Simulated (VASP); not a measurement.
Wanted: the native input for a VASP 6.6.1 run.

```
Task                   : single point
Functional             : PBEsol
Potentials or basis    : VASP PAW PBE potentials, release 64 (Zr_sv, S, K_sv)
Cutoff                 : 520 eV
k mesh                 : 2 × 2 × 1
Occupations            : fermi-dirac, width 0.05 eV
Spin                   : collinear spin, zero start
Starting moments       : [0.0, 0.0, 0.0, 0.0, 0.0, 0.0, 0.0, 0.0, 0.0, 0.0, 0.0, 0.0, 0.0] μB
Dipole correction      : no
Further INCAR settings : ALGO = Normal; EDIFF = 1e-06; NBANDS = 68
```

The structure of KZr4S8 lies in POSCAR:

```
KZr4S8
1.0
    7.3600000000      0.0000000000      0.0000000000
   -3.6800000000      6.3739470000      0.0000000000
    0.0000000000      0.0000000000     13.9000000000
Zr S K
4 8 1
Direct
   -0.0015240319     -0.0001518682      0.1732785612
    0.0000321094      0.4978663927      0.1788371223
    0.5004414058     -0.0017174602      0.1788702158
    0.4979605773      0.5003328393      0.1763356835
    0.3335849877      0.1688854645      0.2825622302
    0.1657743474      0.3343049448      0.0731271223
    0.3320907009      0.6661843909      0.2850338129
    0.1673106148      0.8310367187      0.0752997842
    0.8355711121      0.1627658655      0.2842768345
    0.6660651422      0.3322071865      0.0761966906
    0.8294127727      0.6646823389      0.2825264748
    0.6639899257      0.8325472427      0.0731464029
    0.0724515737      0.9255335823      0.4454010072
```

One way to write it, as run:

INCAR

```
SYSTEM = KZr4S8
PREC = Accurate
ENCUT = 520
EDIFF = 1E-6
ISMEAR = -1
SIGMA = 0.05
LREAL = .FALSE.
LASPH = .TRUE.
NELM = 150
ALGO = Normal
ISIF = 2
LWAVE = .FALSE.
LCHARG = .TRUE.
ISPIN = 2
MAGMOM = 0 0 0 0 0 0 0 0 0 0 0 0 0
LORBIT = 11
LMAXMIX = 4
GGA = PS
LELF = .TRUE.
LVHAR = .TRUE.
NBANDS = 68
```

KPOINTS

```
Automatic mesh
0
G
  2 2 1
  0 0 0
```

Potentials or basis: VASP PAW PBE potentials, release 64 (Zr_sv, S, K_sv).

Run with:

```bash
$ cat potpaw_PBE.64/Zr_sv/POTCAR potpaw_PBE.64/S/POTCAR potpaw_PBE.64/K_sv/POTCAR > POTCAR
$ mpirun -np 1 vasp_std > vasp.out
```

It gave:

* Largest force: 0.021 eV/Å
* Net moment: 0.00 μB per cell
* Valence electrons inside the program's atomic spheres: Zr 9.65; S 3.76, 3.74, 3.73 (each value once); K 7.55

Caveat: the k points lie up to 0.49 Å⁻¹ apart; there is no dipole correction, which matters where the two faces differ; no moment was typed at the start, so none could form; the PAW data sets were made with another functional, which shifts forces and pressure a little.

It took 8.7 min on 1 thread of Intel(R) Xeon(R) 6975P-C (Granite Rapids), with other jobs on the host, peak memory 1.1 GiB.
